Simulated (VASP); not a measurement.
# Ni (P6_3/mmc) in VASP: notebook, part 2 of 3

VASP 6.6.1. The steps go on from the part before.

## Step 3: Single point, PBEsol (volume scaled by 1.08)

INCAR

```
SYSTEM = Ni
  PREC = Accurate
  ENCUT = 520
  EDIFF = 1E-6
  ISMEAR = -1
  SIGMA = 0.1
  LREAL = .False.
  LASPH = .True.
  NELM = 100
  ALGO = Normal
  ISIF = 2
  LWAVE = .False.
  LCHARG = .False.
  GGA = PS
  NBANDS = 17
```

KPOINTS

```
Automatic mesh
0
Gamma
  17 17 9
  0 0 0
```

POSCAR

```
Ni
1.0
    2.5069623528      0.0000000000      0.0000000000
   -1.2534811764      2.1710930838      0.0000000000
    0.0000000000      0.0000000000      4.1219279736
Ni
2
Direct
    0.3333333333      0.6666666667      0.2500000000
    0.6666666667      0.3333333333      0.7500000000
```

Potentials or basis: VASP PAW PBE potentials, release 64 (Ni).

The run is started by

```bash
$ cat potpaw_PBE.64/Ni/POTCAR > POTCAR
$ mpirun -np 1 vasp_std > vasp.out
```

OUTCAR:

```text
SYSTEM = Ni
   PREC = Accurate
   ENCUT = 520
   EDIFF = 1E-6
   ISMEAR = -1
   LREAL = .False.
   LASPH = .True.
   NELM = 100
   ISIF = 2
   GGA = PS

 ion  position               nearest neighbor table
   1  0.333  0.667  0.250-   2 2.52   2 2.52   2 2.52   2 2.52   2 2.52   2 2.52
   2  0.667  0.333  0.750-   1 2.52   1 2.52   1 2.52   1 2.52   1 2.52   1 2.52

  LATTYP: Found a hexagonal cell.
 ALAT       =     2.5069623528
 C/A-ratio  =     1.6441922109

  Lattice vectors:

 A1 = (   2.5069623528,   0.0000000000,   0.0000000000)
 A2 = (  -1.2534811764,   2.1710930838,   0.0000000000)
 A3 = (   0.0000000000,   0.0000000000,   4.1219279736)

Analysis of symmetry for initial positions (statically):
=====================================================================
 Subroutine PRICEL returns:
 Original cell was already a primitive cell.

 Routine SETGRP: Setting up the symmetry group for a
 hexagonal supercell.

 Subroutine GETGRP returns: Found 24 space group operations
 (whereof 12 operations were pure point group operations)
 out of a pool of 24 trial point group operations.

The static configuration has the point symmetry D_3d.
 The point group associated with its full space group is D_6h.

Analysis of symmetry for dynamics (positions and initial velocities):
=====================================================================
 Subroutine PRICEL returns:
 Original cell was already a primitive cell.

 Routine SETGRP: Setting up the symmetry group for a
 hexagonal supercell.

 Subroutine GETGRP returns: Found 24 space group operations
 (whereof 12 operations were pure point group operations)
 out of a pool of 24 trial point group operations.

[... 107 lines left out ...]
   ISIF   =      2    stress and relaxation
   ISYM   =      2    0-nonsym 1-usesym 2-fastsym
   POTIM  = 0.5000    time-step for ionic-motion
   TEBEG  =    0.0;   TEEND  =   0.0 temperature during run
   PSTRESS=    0.0 pullay stress
   NELECT =      20.0000    total number of electrons
   NUPDOWN=      -1.0000    fix difference up-down
   EMIN   =  10.00;   EMAX   =-10.00  energy-range for DOS
   EFERMI =   0.00;   METHOD = LEGACY
   ISMEAR =    -1;   SIGMA  =   0.10  broadening in eV -4-tet -1-fermi 0-gaus
   EFERMI_NEDOS =   21; number of points for ismear=-14 and -15
   IALGO  =     38    algorithm
   IMIX   =      4    mixing-type and parameters
     AMIX     =   0.40;   BMIX     =  1.00
     AMIX_MAG =   1.60;   BMIX_MAG =  1.00
  volume/ion in A,a.u.               =      11.22        75.70
  Fermi-wavevector in a.u.,A,eV,Ry     =   1.575588  2.977429 33.776149  2.482477
  Thomas-Fermi vector in A             =   2.676549
   LORBIT       =      0    0 simple, 1 ext, 2 COOP (PROOUT), +10 PAW based schemes
   GGA     = PS    functional components
   LHFCALC =     F    Hartree Fock is set to
   AEXX    =    0.0000 exact exchange contribution
   IVDW    =     0    specifies the selected vdW correction
   LEPSILON=     F    determine dielectric tensor
   LRPA    =     F    only Hartree local field effects (RPA)
 non-spin polarized calculation
  energy-cutoff  :      520.00
  volume of cell :       22.44
 maximum number of plane-waves:       618
 NGX is ok and might be reduce to    20
   NGX =  9   NGY =  9   NGZ = 15

 number of electron      20.0000012 magnetization

 Free energy of the ion-electron system (eV)
  ---------------------------------------------------
  ext. energy  EPLUGINS =         0.00000000
  ---------------------------------------------------
  free energy    TOTEN  =       -12.14173649 eV

  energy without entropy =      -11.94817044  energy(sigma->0) =      -12.04495347

 E-fermi :   8.6174     XC(G=0): -13.2518

 val. band max:        8.6161218306   @ k =   0.3529   0.1176   0.2222
 cond. band min:       8.6189010607   @ k =   0.4118   0.0000   0.1111
 fundamental gap:      0.0027792301
 Fermi energy:         8.6174034969

 k-point     1 :       0.0000    0.0000    0.0000
  band No.  band energies     occupation
      1      -0.0909      2.00000
      2       4.3003      2.00000
      3       6.7846      2.00000
      4       6.8736      2.00000
      5       6.8736      2.00000
      6       7.1345      2.00000
[... 457 lines left out ...]
      4       5.8789      2.00000
      5       6.7893      2.00000
      6       6.8492      2.00000
[... 9 lines left out ...]
     16      28.2093      0.00000
     17      28.5670      0.00000

 [... further k-points ...]
[... 5 lines left out ...]
  --------------------------------------------------------------------------------------
  -------------------------------------------------------------------------------------
  Total       -2.0166484     -2.0166484     -2.0309174      0.0000000      0.0000000      0.0000000
  in kB     -144.0171145   -144.0171145   -145.0361286      0.0000000      0.0000000      0.0000000
  external PRESSURE =    -144.3567859 kB  Pullay stress =       0.0000000 kB

 VOLUME and BASIS-vectors are now :
 -----------------------------------------------------------------------------
  energy-cutoff  :      520.00
  volume of cell :       22.44
      direct lattice vectors                 reciprocal lattice vectors
     2.506962353  0.000000000  0.000000000     0.398889117  0.230298739  0.000000000
    -1.253481176  2.171093084  0.000000000     0.000000000  0.460597479  0.000000000
     0.000000000  0.000000000  4.121927974     0.000000000  0.000000000  0.242604918

 POSITION                                       TOTAL-FORCE (eV/Angst)
 -----------------------------------------------------------------------------------
     -0.00000      1.44740      1.03048         0.000000      0.000000      0.000000
      1.25348      0.72370      3.09145        -0.000000      0.000000      0.000000
 -----------------------------------------------------------------------------------
    total drift:                               -0.000000      0.000000     -0.000000

  FREE ENERGIE OF THE ION-ELECTRON SYSTEM (eV)
  ---------------------------------------------------
  free  energy   TOTEN  =       -12.1417364941 eV

  energy  without entropy=      -11.9481704434  energy(sigma->0) =      -12.04495347
```

OSZICAR:

```text
N       E                     dE             d eps       ncg     rms          rms(c)
DAV:   1     0.850417448022E+02    0.85042E+02   -0.96771E+03  5826   0.169E+03
DAV:   2    -0.117200368436E+02   -0.96762E+02   -0.91186E+02  5622   0.251E+02
DAV:   3    -0.145518139775E+02   -0.28318E+01   -0.27699E+01  6414   0.575E+01
DAV:   4    -0.145840026519E+02   -0.32189E-01   -0.32175E-01  7201   0.520E+00
DAV:   5    -0.145846494447E+02   -0.64679E-03   -0.64676E-03  6509   0.673E-01    0.144E+01
DAV:   6    -0.130601834510E+02    0.15245E+01   -0.12988E+01  5785   0.784E+01    0.927E+00
DAV:   7    -0.121772196860E+02    0.88296E+00   -0.28644E+00  5900   0.330E+01    0.209E+00
DAV:   8    -0.121468205455E+02    0.30399E-01   -0.16144E-02  8638   0.181E+00    0.695E-01
DAV:   9    -0.121417484514E+02    0.50721E-02   -0.11041E-03  8595   0.462E-01    0.555E-02
DAV:  10    -0.121417313375E+02    0.17114E-04   -0.77591E-05  5974   0.881E-02    0.451E-02
DAV:  11    -0.121417364593E+02   -0.51218E-05   -0.56285E-06  7433   0.242E-02    0.258E-03
DAV:  12    -0.121417364941E+02   -0.34870E-07   -0.59607E-07  3916   0.736E-03
   1 F= -.12141736E+02 E0= -.12044953E+02  d E =-.193566E+00
```

It took 31 s on 1 thread of Intel Xeon Platinum 8488C (Sapphire Rapids), shared host; peak memory 0.17 GiB.

Results:

- Free energy: -12.1417 eV
- Pressure: -14.4 GPa
- Band gap on the k mesh: zero (band 10 reaches 8.69 eV, above the bottom of band 11 at 8.23 eV)

Stress tensor (GPa, compression positive):
```
-14.40   0.00   0.00
  0.00 -14.40   0.00
  0.00   0.00 -14.50
```

Caveat: the cell differs from its parent crystal (volume scaled by 1.08); the PAW data sets were made with another functional, which shifts forces and pressure a little; the run has no spin polarisation.

## Step 4: Single point, PBEsol (volume scaled by 1.12)

INCAR

```
PREC = Accurate
ENCUT = 520
EDIFF = 1E-6
ISMEAR = -1
SIGMA = 0.1
LREAL = False
LASPH = True
NELM = 60
ALGO = Normal
ISIF = 2
LWAVE = False
LCHARG = False
GGA = PS
NBANDS = 17
```

KPOINTS

```
regular mesh
0
Gamma
  17 17 9
```

POSCAR

```
Ni
1.0
    2.5375380778      0.0000000000      0.0000000000
   -1.2687690389      2.1975724384      0.0000000000
    0.0000000000      0.0000000000      4.1722003425
Ni
2
Direct
    0.3333333333      0.6666666667      0.2500000000
    0.6666666667      0.3333333333      0.7500000000
```

Potentials or basis: VASP PAW PBE potentials, release 64 (Ni).

The run is started by

```bash
$ cat potpaw_PBE.64/Ni/POTCAR > POTCAR
$ mpirun -np 1 vasp_std > vasp.out
```

OUTCAR:

```text
PREC = Accurate
   ENCUT = 520
   EDIFF = 1E-6
   ISMEAR = -1
   LREAL = False
   LASPH = True
   NELM = 60
   ISIF = 2
   GGA = PS

 ion  position               nearest neighbor table
   1  0.333  0.667  0.250-   2 2.55   2 2.55   2 2.55   2 2.55   2 2.55   2 2.55
   2  0.667  0.333  0.750-   1 2.55   1 2.55   1 2.55   1 2.55   1 2.55   1 2.55

  LATTYP: Found a hexagonal cell.
 ALAT       =     2.5375380778
 C/A-ratio  =     1.6441922109

  Lattice vectors:

 A1 = (   2.5375380778,   0.0000000000,   0.0000000000)
 A2 = (  -1.2687690389,   2.1975724384,   0.0000000000)
 A3 = (   0.0000000000,   0.0000000000,   4.1722003425)

Analysis of symmetry for initial positions (statically):
=====================================================================
 Subroutine PRICEL returns:
 Original cell was already a primitive cell.

 Routine SETGRP: Setting up the symmetry group for a
 hexagonal supercell.

 Subroutine GETGRP returns: Found 24 space group operations
 (whereof 12 operations were pure point group operations)
 out of a pool of 24 trial point group operations.

[... 158 lines left out ...]
  ext. energy  EPLUGINS =         0.00000000
  ---------------------------------------------------
  free energy    TOTEN  =       -12.05340267 eV

  energy without entropy =      -11.85494546  energy(sigma->0) =      -11.95417407

 E-fermi :   8.1275     XC(G=0): -13.0395

 val. band max:        8.1256672903   @ k =   0.4118   0.0000   0.0000
 cond. band min:       8.1280360550   @ k =   0.4706   0.0000   0.4444
 fundamental gap:      0.0023687646
 Fermi energy:         8.1275028525

 k-point     1 :       0.0000    0.0000    0.0000
  band No.  band energies     occupation
      1      -0.3321      2.00000
      2       4.0033      2.00000
      3       6.3879      2.00000
      4       6.4735      2.00000
      5       6.4735      2.00000
      6       6.7195      2.00000
[... 457 lines left out ...]
      4       5.5335      2.00000
      5       6.3950      2.00000
      6       6.4489      2.00000
[... 9 lines left out ...]
     16      27.3844      0.00000
     17      27.6289      0.00000

 [... further k-points ...]
[... 5 lines left out ...]
  --------------------------------------------------------------------------------------
  -------------------------------------------------------------------------------------
  Total       -2.8171681     -2.8171681     -2.8347114      0.0000000      0.0000000      0.0000000
  in kB     -194.0003096   -194.0003096   -195.2084042      0.0000000      0.0000000      0.0000000
  external PRESSURE =    -194.4030078 kB  Pullay stress =       0.0000000 kB

 VOLUME and BASIS-vectors are now :
 -----------------------------------------------------------------------------
  energy-cutoff  :      520.00
  volume of cell :       23.27
      direct lattice vectors                 reciprocal lattice vectors
     2.537538078  0.000000000  0.000000000     0.394082756  0.227523785  0.000000000
    -1.268769039  2.197572438  0.000000000     0.000000000  0.455047571  0.000000000
     0.000000000  0.000000000  4.172200343     0.000000000  0.000000000  0.239681683

 POSITION                                       TOTAL-FORCE (eV/Angst)
 -----------------------------------------------------------------------------------
     -0.00000      1.46505      1.04305        -0.000000      0.000000      0.000000
      1.26877      0.73252      3.12915         0.000000      0.000000      0.000000
 -----------------------------------------------------------------------------------
    total drift:                               -0.000000      0.000000     -0.000000

  FREE ENERGIE OF THE ION-ELECTRON SYSTEM (eV)
  ---------------------------------------------------
  free  energy   TOTEN  =       -12.0534026687 eV

  energy  without entropy=      -11.8549454622  energy(sigma->0) =      -11.95417407
```

OSZICAR:

```text
N       E                     dE             d eps       ncg     rms          rms(c)
DAV:   1     0.846940340184E+02    0.84694E+02   -0.97268E+03  5826   0.168E+03
DAV:   2    -0.116096697635E+02   -0.96304E+02   -0.90816E+02  5612   0.249E+02
DAV:   3    -0.144526083030E+02   -0.28429E+01   -0.27684E+01  6308   0.572E+01
DAV:   4    -0.144859946134E+02   -0.33386E-01   -0.33370E-01  7138   0.527E+00
DAV:   5    -0.144866154756E+02   -0.62086E-03   -0.62084E-03  6534   0.642E-01    0.140E+01
DAV:   6    -0.130797429839E+02    0.14069E+01   -0.13689E+01  5788   0.796E+01    0.983E+00
DAV:   7    -0.120850237187E+02    0.99472E+00   -0.31581E+00  5896   0.341E+01    0.189E+00
DAV:   8    -0.120586356393E+02    0.26388E-01   -0.16773E-02  8497   0.158E+00    0.664E-01
DAV:   9    -0.120534038637E+02    0.52318E-02   -0.11464E-03  8709   0.505E-01    0.626E-02
DAV:  10    -0.120533968903E+02    0.69734E-05   -0.88350E-05  5911   0.946E-02    0.491E-02
DAV:  11    -0.120534026500E+02   -0.57597E-05   -0.53998E-06  7210   0.233E-02    0.255E-03
DAV:  12    -0.120534026687E+02   -0.18705E-07   -0.55418E-07  3696   0.702E-03
   1 F= -.12053403E+02 E0= -.11954174E+02  d E =-.198457E+00
```

It took 31 s on 1 thread of Intel Xeon Platinum 8488C (Sapphire Rapids), shared host; peak memory 0.17 GiB.

What came out:

```
Free energy            : -12.0534 eV
Pressure               : -19.4 GPa
Band gap on the k mesh : zero (band 10 reaches 8.19 eV, above the bottom of band 11 at 7.76 eV)
```

Levels at points of the mesh, in eV from the Fermi level:
```csv
k point,band 7,band 8,band 9,band 10,band 11,band 12,band 13,band 14
"(0.00, 0.00, 0.00)",-1.41,-1.02,-1.02,-0.16,-0.16,-0.15,5.46,22.16
```

Caveat: the cell differs from its parent crystal (volume scaled by 1.12); the PAW data sets were made with another functional, which shifts forces and pressure a little; the run has no spin polarisation. Spin polarisation is off, so any magnetic state and its effect on volume and gap are missing.

## Step 5: Relaxation of cell and atoms, PBEsol

This run uses another cell than the first one, of 10.94 Å³/atom, 1.013 times its volume.

INCAR

```
PREC = Accurate
ENCUT = 600
EDIFF = 1E-6
ISMEAR = -1
SIGMA = 0.1
LREAL = False
LASPH = True
NELM = 60
ALGO = Normal
ISIF = 3
LWAVE = False
LCHARG = False
GGA = PS
IBRION = 2
NSW = 80
EDIFFG = -0.01
```

KPOINTS

```
regular mesh
0
Gamma
  14 14 8
```

POSCAR

```
Ni
1.0
    2.4917559660      0.0000000000      0.0000000000
   -1.2458779830      2.1579239666      0.0000000000
    0.0000000000      0.0000000000      4.0690374925
Ni
2
Direct
    0.3333333333      0.6666666667      0.2500000000
    0.6666666667      0.3333333333      0.7500000000
```

The run is started by

```bash
$ cat potpaw_PBE.64/Ni/POTCAR > POTCAR
$ mpirun -np 1 vasp_std > vasp.out
```

Run time: 2.1 min. Hardware: 1 thread of Intel Xeon Platinum 8488C (Sapphire Rapids), shared host; peak memory 0.17 GiB.

It converged, with:

```
Free energy                            : -12.2230 eV
Relaxed volume                         : 10.38 Å³/atom
Relaxed cell                           : a = 2.443 Å, b = 2.443 Å, c = 4.016 Å, α = 90.00°, β = 90.00°, γ = 120.00°
Space group after relaxing (to 0.05 Å) : P6_3/mmc (No. 194)
Energy gained by relaxing              : 19.3 meV/atom
Ionic steps                            : 12
Pressure after relaxing                : 0.0 GPa
Band gap on the k mesh                 : zero (band 10 reaches 9.82 eV, above the bottom of band 11 at 9.24 eV)
```

The path:
```
step  energy change (eV)  largest force (eV/Å)  pressure (GPa)  volume (Å³)
   1              0.0000                0.0000          -10.40        21.88
   2              0.0039                0.0000           13.59        19.71
   3             -0.0383                0.0000           -0.07        20.77
   4             -0.0383                0.0000            0.18        20.75
   5             -0.0385                0.0000            0.23        20.75
   6             -0.0385                0.0000            0.20        20.75
   7             -0.0385                0.0000            0.20        20.75
   8             -0.0385                0.0000            0.21        20.75
   9             -0.0385                0.0000            0.15        20.75
  10             -0.0385                0.0000            0.17        20.75
  11             -0.0385                0.0000           -0.17        20.78
  12             -0.0386                0.0000           -0.03        20.77
```

Final structure:
```
Ni
1.0
     2.44337    0.00000    0.00000
    -1.22168    2.11602    0.00000
     0.00000    0.00000    4.01648
Ni
2
Direct
  0.33333 0.66667 0.25000
  0.66667 0.33333 0.75000
```

Levels at points of the mesh, in eV from the Fermi level:
```csv
k point,band 8,band 9,band 10,band 11,band 12,band 13
"(0.00, 0.00, 0.00)",-1.20,-1.20,-0.38,-0.17,-0.17,6.25
"(0.50, 0.00, 0.00)",-0.04,0.02,0.09,1.61,3.54,9.79
"(0.00, 0.00, 0.50)",-1.99,-0.48,-0.48,-0.48,-0.48,14.92
"(0.50, 0.00, 0.50)",-0.55,0.04,0.04,1.67,1.67,7.44
```

Caveat: the PAW data sets were made with another functional, which shifts forces and pressure a little; the run has no spin polarisation.

[end of part 2 of 3]
